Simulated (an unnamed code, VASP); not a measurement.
# ZnTe2O3: VASP beside the unnamed code

The input INCAR:

```
SYSTEM = ZnTe2O3
PREC = Accurate
ENCUT = 600
EDIFF = 1E-6
ISMEAR = 0
SIGMA = 0.1
LREAL = .FALSE.
LASPH = .TRUE.
NELM = 100
ALGO = Normal
ISIF = 3
LWAVE = .FALSE.
LCHARG = .FALSE.
GGA = PE
IBRION = 2
NSW = 100
EDIFFG = -0.01
```

Contents of KPOINTS:

```
regular mesh
0
G
  12 12 12
  0 0 0
```

POSCAR

```
ZnTe2O3
1.0
    5.6849621582      0.0000000000      0.0000000000
   -2.8424810791      4.9233216486      0.0000000000
    0.0000000000      0.0000000000      3.3996786776
Zn Te O
1 2 3
Direct
    0.0000000000      0.0000000000      0.0000000000
    0.3333333333      0.6666666667      0.0000000000
    0.6666666667      0.3333333333      0.0000000000
    0.5000000000      0.0000000000      0.5000000000
    0.5000000000      0.5000000000      0.5000000000
    0.0000000000      0.5000000000      0.5000000000
```

Input for the unnamed code:

```yaml
crystal:
  lattice:
    - [5.6849621582, 0.0, 0.0]
    - [-2.8424810791, 4.9233216486, 0.0]
    - [0.0, 0.0, 3.3996786776]
  atoms:
    - { symbol: Zn, position: [0.0, 0.0, 0.0] }
    - { symbol: Te, position: [0.3333333333, 0.6666666667, 0.0] }
    - { symbol: Te, position: [0.6666666667, 0.3333333333, 0.0] }
    - { symbol: O, position: [0.5, 0.0, 0.5] }
    - { symbol: O, position: [0.5, 0.5, 0.5] }
    - { symbol: O, position: [0.0, 0.5, 0.5] }
basis:
  ecutwfc: 420
kpoints:
  mp_grid: { grid: [12, 12, 12] }
hamiltonian:
  xc: pbe
scf:
  occupations: { method: gaussian, width: 0.1 }
output:
  forces: true
  stress: true
  eigenvalues: true
  write_density: true
  write_potential: true
  elf: true
  volumetric_format: npy
relax:
  adjacent_minimum: "off"
  f_tol: 0.01
  max_steps: 80
  cell: { stress_tol: 0.05 }
```

Change from the starting cell: species swapped into the LaGa3Pd2 type (P6/mmm, No. 191).

Alike in both runs: task relaxation of cell and atoms; functional PBE; k mesh 12 × 12 × 12; occupations gaussian, width 0.1 eV; no spin polarisation.

|  | VASP | unnamed code |
| --- | --- | --- |
| version | VASP 6.6.1 | unnamed code |
| potentials or method | VASP PAW PBE potentials, release 64 (Zn, Te, O) | scalar-relativistic, plane waves, PAW |
| plane-wave cutoff (eV) | 600 | 420 |
| valence electrons in the cell | 42 | 62 |

|  | VASP | unnamed code | unnamed code less VASP |
| --- | --- | --- | --- |
| gap on the k mesh at the Fermi level, each at its own relaxed structure (eV) | none | none | - |
| relaxed volume (Å³/atom) | 15.84 | 15.93 | +0.095 |
| relaxed length of the cell vector where the two differ most in proportion (Å) | 5.697 | 5.709 | +0.0116 |

A gap of «none» marks a metal or a gap that the smearing closes. VASP's potentials hold 42 valence electrons a cell and the unnamed code's 62, so a difference there can come from the potentials and not from the codes.

Spin-orbit coupling is off throughout.

Cost of the runs:

- unnamed code: 149 s of wall time on 1 thread of an Arm Neoverse V1, started by `dft run input.yaml --threads 1 --pin off --max-ram 2560MiB --backend cpu --events-out ev --progress --plain --runs-dir out`.

Each time is that of a single run on a host shared with other jobs, which can slow it. The unnamed code's time covers its whole relaxation, of 5 steps. The unnamed code was a development build.
